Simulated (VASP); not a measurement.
# WSe2 in VASP: notebook

The runs below take WSe2 through relaxation of cell and atoms, with PBE, PBEsol, LDA, r2SCAN.

Program: VASP 6.6.1. These are calculated values, not measurements. Logs are shortened: lines on timing, memory, paths and dates and some standing lists are left out, and cuts for length are marked.

### Step 1. The cell of the first run

The cell holds a slab with vacuum, 3 atoms: a = 4.259 Å, b = 4.259 Å, c = 18.000 Å, α = 90.00°, β = 90.00°, γ = 120.00°.

### Step 2. Relaxation of cell and atoms, PBE

The input, INCAR:

```
  PREC = Accurate
  ENCUT = 500
  EDIFF = 1E-7
  ISMEAR = -1
  SIGMA = 0.02
  LREAL = F
  LASPH = T
  NELM = 120
  ALGO = Normal
  ISIF = 3
  LWAVE = F
  LCHARG = F
  LDIPOL = T
  IDIPOL = 3
  DIPOL = 0.5 0.5 0.500
  GGA = PE
  IBRION = 2
  NSW = 80
  EDIFFG = -0.005
  GGA_COMPAT = F
  NELMIN = 4
  NELMDL = -8
  LATTICE_CONSTRAINTS = .TRUE. .TRUE. .FALSE.
```

The input, KPOINTS:

```
Automatic mesh
0
Gamma
  6 6 1
```

The input, POSCAR:

```
WSe2
1.0
    4.2587262600      0.0000000000      0.0000000000
   -2.1293631300      3.6881651289      0.0000000000
    0.0000000000      0.0000000000     18.0000000000
W Se
1 2
Direct
    0.0000000000      0.0000000000      0.5000000000
    0.3333333333      0.6666666667      0.5961379128
    0.6666666667      0.3333333333      0.4038620872
```

Potentials or basis: VASP PAW PBE potentials, release 64 (W_sv, Se).

Command:

```console
cat potpaw_PBE.64/W_sv/POTCAR potpaw_PBE.64/Se/POTCAR > POTCAR
mpirun -np 1 vasp_std > vasp.out
```

OUTCAR:

```text
PREC = Accurate
   ENCUT = 500
   EDIFF = 1E-7
   ISMEAR = -1
   LREAL = F
   LASPH = T
   NELM = 120
   ISIF = 3
   GGA = PE
   IBRION = 2
   NSW = 80
   EDIFFG = -0.005
   NELMIN = 4
   NELMDL = -8

 ion  position               nearest neighbor table
   1  0.000  0.000  0.500-   2 3.01   3 3.01   2 3.01   3 3.01   3 3.01   2 3.01
   2  0.333  0.667  0.596-   1 3.01   1 3.01   1 3.01
   3  0.667  0.333  0.404-   1 3.01   1 3.01   1 3.01

  LATTYP: Found a hexagonal cell.
 ALAT       =     4.2587262600
 C/A-ratio  =     4.2266158708

  Lattice vectors:

 A1 = (   4.2587262600,   0.0000000000,   0.0000000000)
 A2 = (  -2.1293631300,   3.6881651289,   0.0000000000)
 A3 = (   0.0000000000,   0.0000000000,  18.0000000000)

Analysis of symmetry for initial positions (statically):
=====================================================================
 Subroutine PRICEL returns:
 Original cell was already a primitive cell.

 Routine SETGRP: Setting up the symmetry group for a
 hexagonal supercell.

 Subroutine GETGRP returns: Found 12 space group operations
 (whereof 12 operations were pure point group operations)
 out of a pool of 24 trial point group operations.

The static configuration has the point symmetry D_3d.

Analysis of symmetry for dynamics (positions and initial velocities):
=====================================================================
 Subroutine PRICEL returns:
 Original cell was already a primitive cell.

 Routine SETGRP: Setting up the symmetry group for a
 hexagonal supercell.

 Subroutine GETGRP returns: Found 12 space group operations
 (whereof 12 operations were pure point group operations)
 out of a pool of 24 trial point group operations.

The dynamic configuration has the point symmetry D_3d.

 Subroutine INISYM returns: Found 12 space group operations
 (whereof 12 operations are pure point group operations),
 and found     1 'primitive' translations

----------------------------------------------------------------------------------------

                                     Primitive cell

  volume of cell :     282.7239

  direct lattice vectors                    reciprocal lattice vectors
     4.258726260  0.000000000  0.000000000     0.234811993  0.135568767  0.000000000
    -2.129363130  3.688165129  0.000000000     0.000000000  0.271137535  0.000000000
     0.000000000  0.000000000 18.000000000     0.000000000  0.000000000  0.055555556

  length of vectors
     4.258726260  4.258726260 18.000000000     0.271137535  0.271137535  0.055555556

  position of ions in fractional coordinates (direct lattice)
     0.000000000  0.000000000  0.500000000
     0.333333333  0.666666667  0.596137913
     0.666666667  0.333333333  0.403862087

  ion indices of the primitive-cell ions
   primitive index   ion index
                 1           1
                 2           2
                 3           3

----------------------------------------------------------------------------------------

 KPOINTS: Automatic mesh

Automatic generation of k-mesh.
 Grid dimensions read from file:
 generate k-points for:    6    6    1

 Generating k-lattice:

  Cartesian coordinates                     Fractional coordinates (reciprocal lattice)
     0.039135332  0.022594795  0.000000000     0.166666667  0.000000000  0.000000000
     0.000000000  0.045189589  0.000000000     0.000000000  0.166666667  0.000000000
     0.000000000  0.000000000  0.055555556     0.000000000  0.000000000  1.000000000

  Length of vectors
     0.045189589  0.045189589  0.055555556

  Shift w.r.t. Gamma in fractional coordinates (k-lattice)
     0.000000000  0.000000000  0.000000000

 Subroutine IBZKPT returns following result:
[... 21 lines left out ...]
 SYSTEM =  unknown system
   PREC   = accura    normal or accurate (medium, high low for compatibility)
   ISTART =      0    job   : 0-new  1-cont  2-samecut
   ICHARG =      2    charge: 1-file 2-atom 10-const
   ISPIN  =      1    spin polarized calculation?
   LNONCOLLINEAR =      F non collinear calculations
   LSORBIT =      F    spin-orbit coupling
   LASPH  =      T    aspherical Exc in radial PAW
   ENCUT  =  500.0 eV  36.75 Ry    6.06 a.u.   7.76  7.76 32.82*2*pi/ulx,y,z
   NELM   =    120;   NELMIN=  4; NELMDL= -8     # of ELM steps
   EDIFF  = 0.1E-06   stopping-criterion for ELM
   LREAL  =      F    real-space projection
   EDIFFG = -.5E-02   stopping-criterion for IOM
   NSW    =     80    number of steps for IOM
   IBRION =      2    ionic relax: 0-MD 1-quasi-New 2-CG
   NFREE  =      1    steps in history (QN), initial steepest desc. (CG)
   ISIF   =      3    stress and relaxation
   ISYM   =      2    0-nonsym 1-usesym 2-fastsym
   POTIM  = 0.5000    time-step for ionic-motion
   TEBEG  =    0.0;   TEEND  =   0.0 temperature during run
   PSTRESS=    0.0 pullay stress
   NELECT =      26.0000    total number of electrons
   NUPDOWN=      -1.0000    fix difference up-down
   EMIN   =  10.00;   EMAX   =-10.00  energy-range for DOS
   EFERMI =   0.00;   METHOD = LEGACY
   ISMEAR =    -1;   SIGMA  =   0.02  broadening in eV -4-tet -1-fermi 0-gaus
   EFERMI_NEDOS =   21; number of points for ismear=-14 and -15
   IALGO  =     38    algorithm
   IMIX   =      4    mixing-type and parameters
     AMIX     =   0.40;   BMIX     =  1.00
     AMIX_MAG =   1.60;   BMIX_MAG =  1.00
  volume/ion in A,a.u.               =      94.24       635.97
  Fermi-wavevector in a.u.,A,eV,Ry     =   0.738944  1.396402  7.429309  0.546039
  Thomas-Fermi vector in A             =   1.832989
   LORBIT       =      0    0 simple, 1 ext, 2 COOP (PROOUT), +10 PAW based schemes
   GGA     = PE    functional components
   LHFCALC =     F    Hartree Fock is set to
   AEXX    =    0.0000 exact exchange contribution
   IVDW    =     0    specifies the selected vdW correction
   LEPSILON=     F    determine dielectric tensor
   LRPA    =     F    only Hartree local field effects (RPA)
 conjugate gradient relaxation of ions
 non-spin polarized calculation
  energy-cutoff  :      500.00
  volume of cell :      282.72
 maximum number of plane-waves:      7211
 NGX is ok and might be reduce to    32
   NGX = 15   NGY = 15   NGZ = 65

--------------------------------------- Ionic step        1  -------------------------------------------

 number of electron      26.0000001 magnetization

 Free energy of the ion-electron system (eV)
  ---------------------------------------------------
  ext. energy  EPLUGINS =         0.00000000
  ---------------------------------------------------
  free energy    TOTEN  =       -16.65584117 eV

  energy without entropy =      -16.65232464  energy(sigma->0) =      -16.65408291

------------------------ aborting loop because EDIFF is reached ----------------------------------------

  FORCE on cell =-STRESS in cart. coord.  units (eV):
  Direction    XX          YY          ZZ          XY          YZ          ZX
  --------------------------------------------------------------------------------------
  -------------------------------------------------------------------------------------
  Total      -13.3565022    -13.3565022     -9.7544671      0.0000000      0.0000000     -0.0000000
  in kB      -75.6903883    -75.6903883    -55.2779006      0.0000000      0.0000000     -0.0000000
  external PRESSURE =     -68.8862257 kB  Pullay stress =       0.0000000 kB
[... 92 lines left out ...]
  FREE ENERGIE OF THE ION-ELECTRON SYSTEM (eV)
  ---------------------------------------------------
  free  energy   TOTEN  =       -20.7980657821 eV

  energy  without entropy=      -20.7980650590  energy(sigma->0) =      -20.79806542

[... ionic steps 4 to 10 ...]

--------------------------------------- Ionic step       11  -------------------------------------------

 number of electron      26.0000003 magnetization

------------------------ aborting loop because EDIFF is reached ----------------------------------------
[... 32 lines left out ...]
--------------------------------------- Ionic step       12  -------------------------------------------

 number of electron      26.0000003 magnetization

 dipolmoment           0.000000      0.000000     -0.000000 electrons x Angstroem

------------------------ aborting loop because EDIFF is reached ----------------------------------------

  FORCE on cell =-STRESS in cart. coord.  units (eV):
  Direction    XX          YY          ZZ          XY          YZ          ZX
  --------------------------------------------------------------------------------------
  -------------------------------------------------------------------------------------
  Total       -0.0057969     -0.0057969     -0.0456730     -0.0000000      0.0000000     -0.0000000
  in kB       -0.0549868     -0.0549868     -0.4332330     -0.0000000      0.0000000     -0.0000000
  external PRESSURE =      -0.1810689 kB  Pullay stress =       0.0000000 kB
[... 24 lines left out ...]
--------------------------------------- Ionic step       13  -------------------------------------------

 number of electron      26.0000003 magnetization

 dipolmoment           0.000000      0.000000      0.000000 electrons x Angstroem

 Free energy of the ion-electron system (eV)
  ---------------------------------------------------
  ext. energy  EPLUGINS =         0.00000000
  ---------------------------------------------------
  free energy    TOTEN  =       -20.87601230 eV

  energy without entropy =      -20.87176754  energy(sigma->0) =      -20.87388992

 E-fermi :  -0.3275     XC(G=0):  -4.5019

 val. band max:       -0.9941123066   @ k =   0.3333   0.1667   0.0000
 cond. band min:      -0.3135974930   @ k =   0.1667   0.1667   0.0000
 fundamental gap:      0.6805148136
 Fermi energy:        -0.3274620422

 k-point     1 :       0.0000    0.0000    0.0000
  band No.  band energies     occupation
      1     -75.2123      2.00000
      2     -39.3644      2.00000
      3     -39.3549      2.00000
      4     -39.3549      2.00000
      5     -15.7689      2.00000
      6     -14.7115      2.00000
[... 119 lines left out ...]
      6     -13.4992      2.00000
[... 9 lines left out ...]
     16       2.8822      0.00000
     17       2.8822      0.00000

------------------------ aborting loop because EDIFF is reached ----------------------------------------

 vacuum level on the upper side and lower side of the slab       (xc-potential included)        -0.067        -0.067

  FORCE on cell =-STRESS in cart. coord.  units (eV):
  Direction    XX          YY          ZZ          XY          YZ          ZX
  --------------------------------------------------------------------------------------
  -------------------------------------------------------------------------------------
  Total       -0.0012486     -0.0012486     -0.0123874     -0.0000000      0.0000000      0.0000000
  in kB       -0.0118394     -0.0118394     -0.1174599     -0.0000000      0.0000000      0.0000000
  external PRESSURE =      -0.0470462 kB  Pullay stress =       0.0000000 kB
[... 18 lines left out ...]
  FREE ENERGIE OF THE ION-ELECTRON SYSTEM (eV)
  ---------------------------------------------------
  free  energy   TOTEN  =       -20.8760123041 eV

  energy  without entropy=      -20.8717675364  energy(sigma->0) =      -20.87388992

 reached required accuracy - stopping structural energy minimisation

 vacuum level on the upper side and lower side of the slab         3.945         3.945
```

Wall time 4.1 min (1 thread of Intel Xeon 6975P-C (Granite Rapids), shared host); peak memory 0.4 GiB.

Results:

- Free energy: -20.8760 eV
- Relaxed cell: a = 3.292 Å, b = 3.292 Å, c = 18.000 Å, α = 90.00°, β = 90.00°, γ = 120.00°
- Space group after relaxing (to 0.1 Å): P-3m1 (No. 164)
- Energy gained by relaxing: 1406.7 meV/atom
- Ionic steps: 13
- Band gap on the k mesh: zero (bands 13 and 14 overlap by 0.38 eV)

The path:
| step | energy change (eV) | largest force (eV/Å) | pressure (GPa) | volume (Å³) |
| --- | --- | --- | --- | --- |
| 1 | 0.0000 | 2.8151 | -6.89 | 282.72 |
| 2 | -4.0697 | 1.5021 | 2.96 | 174.32 |
| 3 | -4.1422 | 0.6144 | 0.35 | 182.86 |
| 4 | -4.1763 | 0.3827 | 0.13 | 180.14 |
| 5 | -4.2078 | 0.0263 | -0.37 | 174.41 |
| 6 | -4.2129 | 0.0980 | -0.58 | 172.57 |
| 7 | -4.2084 | 0.4062 | -0.84 | 168.92 |
| 8 | -4.2144 | 0.1869 | -0.66 | 171.48 |
| 9 | -4.1924 | 0.2509 | 1.37 | 162.67 |
| 10 | -4.2199 | 0.0545 | -0.08 | 168.70 |
| 11 | -4.2199 | 0.0519 | -0.07 | 168.65 |
| 12 | -4.2202 | 0.0107 | -0.02 | 168.91 |
| 13 | -4.2202 | 0.0014 | 0.00 | 168.97 |

Final structure:
```
CELL_PARAMETERS angstrom
3.29230 0.00000 0.00000
-1.64615 2.85121 0.00000
0.00000 0.00000 18.00000
ATOMIC_POSITIONS crystal
W 0.00000 0.00000 0.50000
Se 0.33333 0.66667 0.59583
Se 0.66667 0.33333 0.40417
```

Caveat: the volume moved by over 15 % at a fixed basis, so the end points are rough; the relaxation moved the vacuum too, so the length across it says nothing of the material; spin-orbit coupling is left out, which moves the levels of the heavy elements.

(Continued in part 2 of 2.)

The gap in the log of VASP goes by the Fermi energy; the results here count the filled bands.